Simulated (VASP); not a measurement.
Write the native input for VASP 6.6.1 that does the following.

```yaml
Task: single point
Functional: PBE
Potentials_or_basis: VASP PAW PBE potentials, release 64 (Zn)
Cutoff: 500 eV
k_mesh: 18 × 18 × 18
Occupations: gaussian, width 0.05 eV
Spin: no spin polarisation
Dipole_correction: no
Further_INCAR_settings: ALGO = Normal; EDIFF = 1e-06; NBANDS = 12
```

The structure of Zn lies in POSCAR:

```
Zn
1.0
    0.0000000000      1.9641137612      1.9641137612
    1.9641137612      0.0000000000      1.9641137612
    1.9641137612      1.9641137612      0.0000000000
Zn
1
Direct
    0.0000000000      0.0000000000      0.0000000000
```

This isn't the form of Zn at room conditions, which is hcp.

One way to write it, as run:

INCAR

```
PREC = Accurate ; ENCUT = 500
EDIFF = 1E-6 ; ISMEAR = 0
SIGMA = 0.05 ; LREAL = False
LASPH = True ; NELM = 120
ALGO = Normal ; ISIF = 2
LWAVE = False ; LCHARG = False
GGA = PE ; NBANDS = 12
GGA_COMPAT = False
```

KPOINTS

```
Automatic mesh
0
Gamma
  18 18 18
```

Potentials or basis: VASP PAW PBE potentials, release 64 (Zn).

Command:

```sh
$ cat potpaw_PBE.64/Zn/POTCAR > POTCAR
$ mpirun -np 1 vasp_std > vasp.out
```

Results of the run:

```yaml
Pressure: 0.4 GPa
Band_gap_on_the_k_mesh: zero (bands 6 and 7 overlap by 3.02 eV)
```

Run time: 13 s on 1 thread of Intel Xeon 8481C, on a shared host, peak memory 0.15 GiB.
